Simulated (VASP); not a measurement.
Set up this calculation in VASP 6.6.1, as the native input.

```yaml
Task: single point
Functional: PBE
Potentials_or_basis: VASP PAW PBE potentials, release 64 (Hf_pv, B)
Cutoff: 500 eV
k_mesh: 5 × 5 × 5
Occupations: gaussian, width 0.2 eV
Spin: no spin polarisation
Dipole_correction: no
Further_INCAR_settings: ALGO = Normal; EDIFF = 1e-06; NBANDS = 34
```

The structure of Hf4B3 lies in POSCAR:

```
Hf4B3
1.0
   -2.3951911311      2.3951911311      4.8095187096
    2.3951911311     -2.3951911311      4.8095187096
    2.3951911311      2.3951911311     -4.8095187096
Hf B
4 3
Direct
    0.0000000000      0.5000000000      0.5000000000
    0.7541437756      0.7541437756      0.0000000000
    0.2458562244      0.2458562244      0.0000000000
    0.5000000000      0.0000000000      0.5000000000
    0.2500000000      0.7500000000      0.5000000000
    0.7500000000      0.2500000000      0.5000000000
    0.0000000000      0.0000000000      0.0000000000
```

The cell was generated, and may not be a known phase.

One way to write it, as run:

INCAR

```
SYSTEM = Hf4B3
ALGO = Normal ; EDIFF = 1E-6
ENCUT = 500 ; GGA = PE
GGA_COMPAT = .FALSE. ; ISIF = 2
ISMEAR = 0 ; LASPH = .TRUE.
LCHARG = .TRUE. ; LELF = .TRUE.
LREAL = .FALSE. ; LVHAR = .TRUE.
LWAVE = .FALSE. ; NBANDS = 34
NELM = 120 ; PREC = Accurate
SIGMA = 0.2
```

KPOINTS

```
k-points
0
G
  5 5 5
  0 0 0
```

Potentials or basis: VASP PAW PBE potentials, release 64 (Hf_pv, B).

Command:

```bash
$ cat potpaw_PBE.64/Hf_pv/POTCAR potpaw_PBE.64/B/POTCAR > POTCAR
$ mpirun -np 1 vasp_std > vasp.out
```

It gave:

The pressure is -0.2 GPa, the largest force is 0.018 eV/Å and the band gap on the k mesh is zero (an odd number of electrons rules out a gap without spin polarisation).

Caveat: spin-orbit coupling is left out, which moves the levels of the heavy elements; an odd number of electrons without spin polarisation forces a metal; a magnetic or distorted state may lie lower.

It took 2.4 min on 1 thread of Intel(R) Xeon(R) Processor (Emerald Rapids) (shared host), peak memory 0.33 GiB.
